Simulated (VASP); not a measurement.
Runs of VASP 6.6.1 on BN. The structure is that of space group P6_3/mmc (No. 194), or close to it. The cells are those of the table. 

```csv
cell,gap on the mesh (eV),pressure (GPa)
"a = 2.511, b = 2.511, c = 7.187 Å, angles 90.0, 90.0, 120.0°, 4 atoms",4.38,(b)
"a = 2.510, b = 2.510, c = 6.995 Å, angles 90.0, 90.0, 120.0°, 4 atoms",(a),-1.3
"a = 2.506, b = 2.506, c = 6.616 Å, angles 90.0, 90.0, 120.0°, 4 atoms",4.27,(c)
"a = 2.504, b = 2.504, c = 6.429 Å, angles 90.0, 90.0, 120.0°, 4 atoms",4.20,0.9
```

Alike in all rows: task single point; level PBE+D3(BJ); potentials or basis VASP PAW PBE potentials, release 64 (B, N); no spin polarisation; k mesh 12 × 12 × 4; cutoff (eV) 600; smearing gaussian 0.02 eV.

Q: Fill in the values left out.

A: (a) 4.34; (b) -1.5; (c) -0.1.

A k mesh can miss the band edges.

Timing: 4 timed runs behind this (PBE+D3(BJ) single point; inputs of 4 atoms) took 20 to 23 s of wall time each, on one MPI rank of Intel Xeon 8481C. Launch command: `mpirun -np 1 vasp_std > vasp.out`. The hosts were shared with other jobs.
